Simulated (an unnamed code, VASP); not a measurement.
## Two plane-wave programs on SnO2

INCAR

```
PREC = Accurate
ENCUT = 520
EDIFF = 1E-6
ISMEAR = 0
SIGMA = 0.05
LREAL = False
LASPH = True
NELM = 80
ALGO = Normal
ISIF = 2
LWAVE = False
LCHARG = False
GGA = PE
NBANDS = 35
```

File KPOINTS:

```
regular mesh
0
Gamma
  6 6 8
```

File POSCAR:

```
SnO2
1.0
    4.8277932898      0.0000000000      0.0000000000
    0.0000000000      4.8278069739      0.0000000000
    0.0000000000      0.0000000000      3.2379014683
Sn O
2 4
Direct
    0.5000000000      0.5000000000      0.5000000000
    0.0000000000      0.0000000000      0.0000000000
    0.3311802080      0.2820256502      0.0000000000
    0.8311802080      0.2179743498      0.5000000000
    0.1688197920      0.7820256502      0.5000000000
    0.6688197920      0.7179743498      0.0000000000
```

Input for the unnamed code:

```yaml
crystal:
  lattice:
    - [4.8277932898, 0.0, 0.0]
    - [0.0, 4.8278069739, 0.0]
    - [0.0, 0.0, 3.2379014683]
  atoms:
    - { symbol: Sn, position: [0.5, 0.5, 0.5] }
    - { symbol: Sn, position: [0.0, 0.0, 0.0] }
    - { symbol: O, position: [0.331180208, 0.2820256502, 0.0] }
    - { symbol: O, position: [0.831180208, 0.2179743498, 0.5] }
    - { symbol: O, position: [0.168819792, 0.7820256502, 0.5] }
    - { symbol: O, position: [0.668819792, 0.7179743498, 0.0] }
basis:
  ecutwfc: 520.0
kpoints:
  mp_grid: { grid: [6, 6, 8] }
hamiltonian:
  xc: pbe
  pseudopotentials: { kind: paw, paw: { folder: soft_1 } }
scf:
  occupations: { method: gaussian, width: 0.05 }
output:
  forces: true
  stress: true
  eigenvalues: true
  write_density: true
  write_potential: true
  elf: true
  volumetric_format: npy
```

Change from the starting cell: mode 4 frozen in at +0.168 Å and mode 7 at +0.000 Å (largest displacements).

Alike in both runs: task single point; functional PBE; k mesh 6 × 6 × 8; occupations gaussian, width 0.05 eV; no spin polarisation.

```csv
,VASP,unnamed code
version,VASP 6.6.1,unnamed code
potentials or method,"VASP PAW PBE potentials, release 64 (Sn_d, O)","scalar-relativistic, plane waves, PAW"
plane-wave cutoff (eV),520,520
valence electrons in the cell,52,52
```

The unnamed code gave:

```
gap on the k mesh at the Fermi level (eV)                     : 0.92
least direct gap on the mesh (eV)                             : 0.96
pressure (GPa)                                                : -1.1
traceless stress, the component that is largest in VASP (GPa) : -0.88
rms of the force components (eV/Å)                            : 0.080
```

**Question.** Estimate VASP's values.

**Answer.** gap on the k mesh at the Fermi level (eV): 0.90; least direct gap on the mesh (eV): 0.95; pressure (GPa): -0.5; traceless stress, the component that is largest in VASP (GPa): -0.97; rms of the force components (eV/Å): 0.074.

Atom by atom the forces differ by 0.010 eV/Å (rms over components).

How long it took:

|  | unnamed code | VASP |
| --- | --- | --- |
| wall time | 19 s | not given |
| run on | 2 threads | 1 core |
| processor | Arm Neoverse N1 | Intel Xeon 6975P-C (Granite Rapids) |
| launch command | `dft run input.yaml --threads 2 --pin off --max-ram 4096MiB --backend cpu --events-out ev --progress --plain --runs-dir out` | `mpirun -np 1 vasp_std > vasp.out` |

Each run was timed once on a shared host, so it is rough. A run may also have computed things that aren't shown. The unnamed code was a development build. These times show the scale of the cost.
